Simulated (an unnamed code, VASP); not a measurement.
## In in VASP and in the unnamed code

File INCAR:

```
SYSTEM = In
  PREC = Accurate
  ENCUT = 520
  EDIFF = 1E-6
  ISMEAR = -1
  SIGMA = 0.1
  LREAL = .False.
  LASPH = .True.
  NELM = 80
  ALGO = Normal
  ISIF = 2
  LWAVE = .False.
  LCHARG = .False.
  NBANDS = 12
```

The input KPOINTS:

```
regular mesh
0
Gamma
  14 14 14
  0 0 0
```

POSCAR

```
In
1.0
   -1.7883299053      1.7883299053      1.7883299053
    1.7883299053     -1.7883299053      1.7883299053
    1.7883299053      1.7883299053     -1.7883299053
In
1
Direct
    0.0000000000      0.0000000000      0.0000000000
```

Input for the unnamed code:

```yaml
crystal:
  lattice:
    - [-1.7883299053, 1.7883299053, 1.7883299053]
    - [1.7883299053, -1.7883299053, 1.7883299053]
    - [1.7883299053, 1.7883299053, -1.7883299053]
  atoms:
    - { symbol: In, position: [0.0, 0.0, 0.0] }
hamiltonian:
  xc: lda
  pseudopotentials:
    kind: paw
    paw:
      In: "pseudopotentials/In.paw"
basis:
  ecutwfc: 420
  fft_grid_basis: typed
kpoints:
  mp_grid: { grid: [14, 14, 14], shift: [0, 0, 0] }
magnetization:
  spin_polarized: false
scf:
  occupations: { method: fermi_dirac, width: 0.1 }
  lower_state_search: "off"
output:
  stress: true
```

Alike in both runs: task single point; functional LDA; k mesh 14 × 14 × 14; occupations fermi-dirac, width 0.1 eV; no spin polarisation.

|  | VASP | unnamed code |
| --- | --- | --- |
| version | VASP 6.6.1 | unnamed code |
| potentials or method | VASP PAW LDA potentials, release 64 (In_d), cutoff 520 eV | plane waves (420 eV) with PAW, scalar-relativistic |
| valence electrons in the cell | 13 | 13 |

```csv
,VASP,unnamed code,unnamed code less VASP
pressure (GPa),4.9,4.8,-0.09
```

LDA's correlation is that of Perdew and Zunger in VASP and of Perdew and Wang (1992) in the unnamed code.
